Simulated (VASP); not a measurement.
# BeW22S48 (a cell with a defect) in VASP: single point with PBE

Aim: the single point of BeW22S48 (a cell with a defect) with PBE.

All numbers are computed with VASP 6.6.1; they aren't measurements. Logs are shortened: lines on timing, memory, paths and dates and some standing lists are left out, and cuts for length are marked.

## (1) The cell of the first run

The cell holds a defect, 71 atoms: a = 10.833 Å, b = 10.833 Å, c = 12.165 Å, α = 90.00°, β = 90.00°, γ = 120.00°.

## (2) Single point, PBE

INCAR reads:

```
SYSTEM = BeW22S48
  PREC = Accurate
  ENCUT = 520
  EDIFF = 1E-6
  ISMEAR = -1
  SIGMA = 0.01
  LREAL = Auto
  LASPH = .True.
  NELM = 120
  ALGO = Normal
  ISIF = 2
  LWAVE = .False.
  LCHARG = .False.
  GGA = PE
  NBANDS = 340
  NELECT = 602.0
  GGA_COMPAT = .False.
```

KPOINTS reads:

```
Automatic mesh
0
Gamma
  1 1 1
  0.25 0.25 0.25
```

POSCAR reads:

```
BeW22S48
1.0
    9.3812495100      5.4162668200      0.0000000000
   -9.3812494200      5.4162669900      0.0000000000
    0.0000000000      0.0000000000     12.1647637100
W Be S
22 1 48
Direct
   -0.0007274626      0.3360545436      0.2504406228
    0.1664945686      0.1699652166      0.2512574903
    0.3326155168      0.0027121285      0.2510593771
   -0.0077282676      0.1619038281      0.7485339804
    0.1645674516      0.0044644720      0.7559240951
   -0.0007152975      0.8363982519      0.2511838350
    0.1660666760      0.6695848966      0.2501783078
    0.3323985480      0.5027462233      0.2512446664
    0.0042105553      0.6655557261      0.7538596078
    0.1585769062      0.4867679473      0.7395103772
    0.3367339363      0.8358493335      0.7512024251
    0.4993417772      0.3361901663      0.2509957507
    0.6654444423      0.1689609003      0.2511765187
    0.8324338714      0.0026715896      0.2511045897
    0.5038456012      0.1676192827      0.7593885274
    0.6638935546     -0.0054767669      0.7538789259
    0.8364081337      0.3317346395      0.7532132328
    0.4992095243      0.8360317218      0.2508088996
    0.6659237800      0.6694332337      0.2508001859
    0.8323422423      0.5029230160      0.2507594946
    0.6778119784      0.5007933464      0.7618494877
    0.8290932776      0.8290057706      0.7575517470
    0.4032981688      0.4379639176      0.6910277257
   -0.0101970862      0.3242862922      0.6151424868
    0.1695125820      0.1737697991      0.6269772420
    0.3337703447      0.0076240253      0.6275893377
   -0.0003486737      0.1690316433      0.1205674056
    0.1660512068      0.0034672143      0.1206510077
    0.3330083304      0.3366416450      0.1204309459
    0.0037663604      0.3308294053      0.8798738106
    0.1726341308      0.1758704818      0.8785693874
    0.3318242856     -0.0006987964      0.8846651901
   -0.0003837304      0.1696067398      0.3814805705
    0.1661233755      0.0034046462      0.3819099253
    0.3329143361      0.3368366314      0.3819122270
   -0.0014217393      0.8331045215      0.6274388210
    0.1681314221      0.6694689098      0.6204968037
    0.3135674381      0.5017319298      0.5841419669
   -0.0004656550      0.6700096429      0.1205361678
    0.1663628291      0.5026621719      0.1199168381
    0.3333611542      0.8366049993      0.1200381721
    0.0018043071      0.8322166170      0.8835231211
    0.1740652073      0.6567834267      0.8762853315
    0.3283185870      0.4507126284      0.8391862960
   -0.0003706794      0.6695239923      0.3810931400
    0.1651893988      0.5027630922      0.3803139223
    0.3328006443      0.8361530037      0.3814857494
    0.5051119342      0.3356653196      0.6316163785
    0.6652689096      0.1647743880      0.6258665751
    0.8242468036     -0.0110344660      0.6226926540
    0.4993816972      0.1697404291      0.1206095766
    0.6655701755      0.0024246113      0.1204154914
    0.8321631142      0.3356111394      0.1206774776
    0.5125097122      0.3343615915      0.8879958754
    0.6715216878      0.1635490579      0.8844924782
    0.8313211842     -0.0022532764      0.8843897224
    0.4991789479      0.1697151615      0.3817645875
    0.6655241374      0.0023347624      0.3817894133
    0.8325529475      0.3362988009      0.3809508438
    0.4953513767      0.8300561590      0.6241155341
    0.6506128430      0.6546821367      0.6388997095
    0.8366321178      0.5004971551      0.6249189200
    0.4991324923      0.6693215549      0.1201995398
    0.6657909578      0.5029847183      0.1203058304
    0.8324968704      0.8358173316      0.1204741855
    0.4977422485      0.8214089488      0.8757539607
    0.6670202518      0.6592844017      0.8887396630
    0.8457189962      0.4993456318      0.8865726665
    0.4996189730      0.6697572961      0.3812180089
    0.6661648752      0.5033269768      0.3818733443
    0.8323221209      0.8358582251      0.3817136206
```

Potentials or basis: VASP PAW PBE potentials, release 64 (W_sv, Be, S).

Run with:

```
cat potpaw_PBE.64/W_sv/POTCAR potpaw_PBE.64/Be/POTCAR potpaw_PBE.64/S/POTCAR > POTCAR
mpirun -np 1 vasp_std > vasp.out
```

OUTCAR:

```text
SYSTEM = BeW22S48
   PREC = Accurate
   ENCUT = 520
   EDIFF = 1E-6
   ISMEAR = -1
   LREAL = Auto
   LASPH = .True.
   NELM = 120
   ISIF = 2
   GGA = PE
   NELECT = 602.0

 ion  position               nearest neighbor table
   1  0.999  0.336  0.250-  46 2.40  53 2.40  27 2.40  59 2.41  40 2.41  33 2.41   8 3.13   2 3.13
                            14 3.13   7 3.13  20 3.13  13 3.13
   2  0.166  0.170  0.251-  28 2.40  33 2.40  34 2.40  27 2.40  35 2.41  29 2.41   8 3.12  12 3.12
                             1 3.13   3 3.13   6 3.13  14 3.13
   3  0.333  0.003  0.251-  47 2.40  51 2.41  28 2.41  57 2.41  41 2.41  34 2.41  13 3.12   7 3.13
                            18 3.13   6 3.13   2 3.13  12 3.13
   4  0.992  0.162  0.749-  25 2.38  30 2.39  50 2.40  24 2.40  56 2.42  31 2.46  10 3.05  17 3.06
                            16 3.08   5 3.10  22 3.13
   5  0.165  0.004  0.756-  31 2.35  42 2.39  25 2.39  26 2.39  36 2.41  32 2.42   4 3.10  22 3.15
                             9 3.18  15 3.18  11 3.20
   6  0.999  0.836  0.251-  45 2.40  39 2.40  65 2.40  71 2.40  28 2.41  34 2.41  14 3.13   3 3.13
                            19 3.13  20 3.13   2 3.13   7 3.13
   7  0.166  0.670  0.250-  39 2.40  46 2.40  41 2.41  45 2.41  40 2.41  47 2.41   3 3.13  18 3.13
                             8 3.13   1 3.13   6 3.13  20 3.13
   8  0.332  0.503  0.251-  46 2.40  35 2.40  69 2.40  29 2.40  40 2.41  63 2.41   2 3.12   1 3.13
                             7 3.13  18 3.13  12 3.13  19 3.13
   9  0.004  0.666  0.754-  68 2.39  62 2.39  37 2.39  36 2.40  43 2.41  42 2.41  21 3.06  11 3.12
[... 12 lines left out ...]
                            21 3.13  16 3.13   5 3.18
  16  0.664  0.995  0.754-  66 2.36  50 2.38  55 2.39  60 2.40  56 2.40  49 2.41  11 3.07   4 3.08
                            22 3.10  15 3.13  17 3.16
  17  0.836  0.332  0.753-  30 2.38  24 2.39  49 2.40  68 2.40  62 2.40  55 2.41  10 3.03   4 3.06
                            21 3.08  15 3.12   9 3.13  16 3.16
  18  0.499  0.836  0.251-  52 2.40  69 2.40  41 2.40  47 2.40  63 2.41  58 2.41  13 3.12   7 3.13
                            14 3.13   3 3.13   8 3.13  19 3.13
  19  0.666  0.669  0.251-  65 2.40  64 2.40  69 2.40  70 2.41  71 2.41  63 2.41  20 3.12  14 3.13
                            12 3.13  18 3.13   6 3.13   8 3.13
  20  0.832  0.503  0.251-  59 2.40  64 2.40  45 2.41  53 2.41  39 2.41  70 2.41  19 3.12  12 3.12
                             6 3.13   7 3.13   1 3.13  13 3.13
  21  0.678  0.501  0.762-  67 2.35  54 2.36  61 2.37  68 2.37  62 2.40  48 2.42  23 2.83   9 3.06
                            17 3.08  22 3.08  15 3.13
  22  0.829  0.829  0.758-  56 2.38  61 2.40  67 2.40  42 2.41  50 2.41  36 2.41  21 3.08  16 3.10
                             4 3.13   5 3.15   9 3.18
  23  0.403  0.438  0.691-  38 1.95  44 2.01  48 2.05  21 2.83
  24  0.990  0.324  0.615-  10 2.35  17 2.39   4 2.40
  25  0.170  0.174  0.627-   4 2.38   5 2.39
  26  0.334  0.008  0.628-   5 2.39  15 2.40  11 2.41
  27  1.000  0.169  0.121-   2 2.40   1 2.40  14 2.41
  28  0.166  0.003  0.121-   2 2.40   3 2.41   6 2.41
  29  0.333  0.337  0.120-  12 2.40   8 2.40   2 2.41
  30  0.004  0.331  0.880-  17 2.38   4 2.39  10 2.40
  31  0.173  0.176  0.879-   5 2.35   4 2.46  44 2.63
  32  0.332  0.999  0.885-  15 2.39   5 2.42  11 2.42
  33  1.000  0.170  0.381-   2 2.40  14 2.41   1 2.41
  34  0.166  0.003  0.382-   2 2.40   6 2.41   3 2.41
  35  0.333  0.337  0.382-   8 2.40   2 2.41  12 2.41
  36  0.999  0.833  0.627-   9 2.40   5 2.41  22 2.41
  37  0.168  0.669  0.620-   9 2.39  10 2.41  11 2.41
  38  0.314  0.502  0.584-  23 1.95  10 2.48
  39  1.000  0.670  0.121-   7 2.40   6 2.40  20 2.41
  40  0.166  0.503  0.120-   8 2.41   7 2.41   1 2.41
[... 17 lines left out ...]
  58  0.666  0.002  0.382-  13 2.41  18 2.41  14 2.41
  59  0.833  0.336  0.381-  20 2.40  13 2.40   1 2.41
  60  0.495  0.830  0.624-  11 2.34  16 2.40
  61  0.651  0.655  0.639-  21 2.37  22 2.40
  62  0.837  0.500  0.625-   9 2.39  21 2.40  17 2.40
  63  0.499  0.669  0.120-  18 2.41  19 2.41   8 2.41
  64  0.666  0.503  0.120-  19 2.40  20 2.40  12 2.41
  65  0.832  0.836  0.120-  19 2.40   6 2.40  14 2.41
  66  0.498  0.821  0.876-  16 2.36  11 2.37
  67  0.667  0.659  0.889-  21 2.35  22 2.40
  68  0.846  0.499  0.887-  21 2.37   9 2.39  17 2.40
  69  0.500  0.670  0.381-  19 2.40  18 2.40   8 2.40
  70  0.666  0.503  0.382-  19 2.41  20 2.41  12 2.41
  71  0.832  0.836  0.382-   6 2.40  19 2.41  14 2.41

  LATTYP: Found a hexagonal cell.
 ALAT       =    10.8325338049
 C/A-ratio  =     1.1229841447

  Lattice vectors:

 A1 = (   9.3812495100,   5.4162668200,   0.0000000000)
 A2 = (  -9.3812494200,   5.4162669900,   0.0000000000)
 A3 = (   0.0000000000,   0.0000000000,  12.1647637100)

Analysis of symmetry for initial positions (statically):
[... 226 lines left out ...]
   k-points           NKPTS =      6   k-points in BZ     NKDIM =      6   number of bands    NBANDS=    340
   number of dos      NEDOS =    301   number of ions     NIONS =     71
   total plane-waves  NPLWV = 635040
   dimension x,y,z NGX =    84 NGY =   84 NGZ =   90
   dimension x,y,z NGXF=   168 NGYF=  168 NGZF=  180
   ions per type =              22   1  48
   NGX,Y,Z   is equivalent  to a cutoff of  12.89, 12.89, 12.30 a.u.
   NGXF,Y,Z  is equivalent  to a cutoff of  25.78, 25.78, 24.60 a.u.
 SYSTEM =  BeW22S48
   PREC   = accura    normal or accurate (medium, high low for compatibility)
   ISTART =      0    job   : 0-new  1-cont  2-samecut
   ICHARG =      2    charge: 1-file 2-atom 10-const
   ISPIN  =      1    spin polarized calculation?
   LNONCOLLINEAR =      F non collinear calculations
   LSORBIT =      F    spin-orbit coupling
   LASPH  =      T    aspherical Exc in radial PAW
   ENCUT  =  520.0 eV  38.22 Ry    6.18 a.u.  20.14 20.14 22.62*2*pi/ulx,y,z
   NELM   =    120;   NELMIN=  2; NELMDL= -5     # of ELM steps
   EDIFF  = 0.1E-05   stopping-criterion for ELM
   LREAL  =      T    real-space projection
   EDIFFG = 0.1E-04   stopping-criterion for IOM
   NSW    =      0    number of steps for IOM
   IBRION =     -1    ionic relax: 0-MD 1-quasi-New 2-CG
   NFREE  =      0    steps in history (QN), initial steepest desc. (CG)
   ISIF   =      2    stress and relaxation
   ISYM   =      2    0-nonsym 1-usesym 2-fastsym
   POTIM  = 0.5000    time-step for ionic-motion
   TEBEG  =    0.0;   TEEND  =   0.0 temperature during run
   PSTRESS=    0.0 pullay stress
   NELECT =     602.0000    total number of electrons
   NUPDOWN=      -1.0000    fix difference up-down
   EMIN   =  10.00;   EMAX   =-10.00  energy-range for DOS
   EFERMI =   0.00;   METHOD = LEGACY
   ISMEAR =    -1;   SIGMA  =   0.01  broadening in eV -4-tet -1-fermi 0-gaus
   EFERMI_NEDOS =   21; number of points for ismear=-14 and -15
   IALGO  =     38    algorithm
   IMIX   =      4    mixing-type and parameters
     AMIX     =   0.40;   BMIX     =  1.00
     AMIX_MAG =   1.60;   BMIX_MAG =  1.00
  volume/ion in A,a.u.               =      17.41       117.50
  Fermi-wavevector in a.u.,A,eV,Ry     =   1.287979  2.433928 22.570575  1.658890
  Thomas-Fermi vector in A             =   2.419961
   LORBIT       =      0    0 simple, 1 ext, 2 COOP (PROOUT), +10 PAW based schemes
   GGA     = PE    functional components
   LHFCALC =     F    Hartree Fock is set to
   AEXX    =    0.0000 exact exchange contribution
   IVDW    =     0    specifies the selected vdW correction
   LEPSILON=     F    determine dielectric tensor
   LRPA    =     F    only Hartree local field effects (RPA)
 non-spin polarized calculation
  energy-cutoff  :      520.00
  volume of cell :     1236.22
 maximum number of plane-waves:     33298
 NGX is ok and might be reduce to    84
   NGX = 41   NGY = 41   NGZ = 45

 number of electron     602.0000006 magnetization

 Free energy of the ion-electron system (eV)
  ---------------------------------------------------
  ext. energy  EPLUGINS =         0.00000000
  ---------------------------------------------------
  free energy    TOTEN  =      -504.16973350 eV

  energy without entropy =     -504.16973175  energy(sigma->0) =     -504.16973263

 E-fermi :   8.0961     XC(G=0): -11.0396

 val. band max:        7.9832552515   @ k =   0.5000   0.2500   0.2500
 cond. band min:       8.2080440721   @ k =   0.5000  -0.2500   0.2500
 fundamental gap:      0.2247888206
 Fermi energy:         8.0961384410

 k-point     1 :       0.2500    0.2500    0.2500
  band No.  band energies     occupation
      1     -67.5164      2.00000
      2     -67.5134      2.00000
      3     -67.5074      2.00000
      4     -67.5016      2.00000
      5     -67.4975      2.00000
      6     -67.4948      2.00000
[... 1885 lines left out ...]
    312       9.0392      0.00000
    313       9.1116      0.00000
 [bands above 313 left out]

------------------------ aborting loop because EDIFF is reached ----------------------------------------

  FORCE on cell =-STRESS in cart. coord.  units (eV):
  Direction    XX          YY          ZZ          XY          YZ          ZX
  --------------------------------------------------------------------------------------
  -------------------------------------------------------------------------------------
  Total      103.9017738     97.5374429     80.0333938      6.5534600      0.4160253      1.6433539
  in kB      134.6601607    126.4117759    103.7259450      8.4935025      0.5391827      2.1298413
  external PRESSURE =     121.5992939 kB  Pullay stress =       0.0000000 kB

 VOLUME and BASIS-vectors are now :
 -----------------------------------------------------------------------------
  energy-cutoff  :      520.00
  volume of cell :     1236.22
      direct lattice vectors                 reciprocal lattice vectors
     9.381249510  5.416266820  0.000000000     0.053297805  0.092314505  0.000000000
    -9.381249420  5.416266990  0.000000000    -0.053297804  0.092314506  0.000000000
     0.000000000  0.000000000 12.164763710     0.000000000  0.000000000  0.082204638

 POSITION                                       TOTAL-FORCE (eV/Angst)
 -----------------------------------------------------------------------------------
      6.22181      7.23249      3.04655         0.018127     -0.010199     -0.020135
     -0.03256      1.82236      3.05649        -0.001084      0.000045     -0.017800
      3.09491      1.81622      3.05408        -0.031716      0.014716     -0.004362
      7.78989      6.25132      9.10574         0.017760      0.139242      0.040674
      1.50197      0.91552      9.19564        -0.039251      0.004418     -0.022453
      1.52808      9.94255      3.05559        -0.009107      0.035658      0.001214
[... 63 lines left out ...]
      1.52762      6.33428      4.64540        -0.000003     -0.025625      0.004304
     -0.03317      9.03531      4.64346         0.001807     -0.020688      0.010669
 -----------------------------------------------------------------------------------
    total drift:                                0.032097     -0.037444      0.011722

  FREE ENERGIE OF THE ION-ELECTRON SYSTEM (eV)
  ---------------------------------------------------
  free  energy   TOTEN  =      -504.1697335021 eV

  energy  without entropy=     -504.1697317496  energy(sigma->0) =     -504.16973263
```

Wall time 2.4 h (1 thread of AMD EPYC 7R13 (Zen 3), shared host); peak memory 2.2 GiB.

Results:

```yaml
Free_energy: -504.1697 eV
Largest_force: 0.183 eV/Å
```

Forces in eV/Å, atoms in the order of the input:
```
W    0.018 -0.010 -0.020
W   -0.001  0.000 -0.018
W   -0.032  0.015 -0.004
W    0.018  0.139  0.041
W   -0.039  0.004 -0.022
W   -0.009  0.036  0.001
W    0.010  0.023 -0.033
W    0.016  0.024 -0.011
W   -0.007 -0.062 -0.006
W    0.058  0.035 -0.084
W   -0.009  0.051 -0.020
W    0.011  0.035 -0.011
W    0.009  0.030 -0.002
W    0.024  0.013 -0.015
W   -0.029  0.032  0.003
W    0.118 -0.014  0.061
W   -0.137 -0.119  0.020
W    0.005  0.009  0.005
W    0.021  0.016 -0.026
W    0.009  0.006  0.015
W    0.043 -0.065 -0.037
W    0.020 -0.169  0.008
Be  -0.014  0.100  0.035
S    0.011  0.018  0.026
S    0.055 -0.057  0.020
S   -0.034 -0.008 -0.037
S    0.002 -0.004  0.004
S   -0.001 -0.018  0.005
S    0.012 -0.024 -0.001
S   -0.012  0.023 -0.011
S   -0.021 -0.094 -0.055
S   -0.022  0.006  0.036
S    0.002 -0.021  0.009
S    0.015 -0.016  0.008
S    0.002 -0.018  0.008
S   -0.001  0.010 -0.079
S    0.006  0.005 -0.013
S   -0.025 -0.055  0.055
S   -0.004 -0.011 -0.004
S    0.003 -0.013  0.007
S    0.004 -0.012  0.004
S   -0.003  0.029  0.092
S   -0.002  0.028  0.029
S    0.029  0.107  0.023
S    0.007 -0.010  0.011
S   -0.002 -0.011  0.013
S    0.010 -0.024  0.005
S   -0.059  0.027 -0.046
S   -0.012 -0.025  0.011
S    0.050  0.031 -0.021
S    0.011 -0.003  0.001
S    0.006 -0.018  0.004
S    0.000 -0.003  0.009
S   -0.027  0.005  0.005
S   -0.027  0.012 -0.024
S    0.047  0.001 -0.021
S    0.001 -0.021  0.000
S    0.002 -0.016 -0.007
S    0.007 -0.015  0.010
S   -0.020 -0.021 -0.024
S   -0.043  0.058 -0.014
S    0.003  0.022 -0.039
S    0.008 -0.019 -0.006
S    0.016 -0.017 -0.008
S   -0.002 -0.002  0.001
S   -0.057  0.039  0.040
S   -0.064  0.048  0.017
S    0.019  0.021  0.045
S    0.004 -0.020  0.016
S    0.000 -0.026  0.004
S    0.002 -0.021  0.011
```

Caveat: the cell carries a net charge on a neutralising background, which shifts energy and pressure; the cell is charged against a uniform background, so pressure and absolute levels hang on convention; spin-orbit coupling is left out, which moves the levels of the heavy elements.
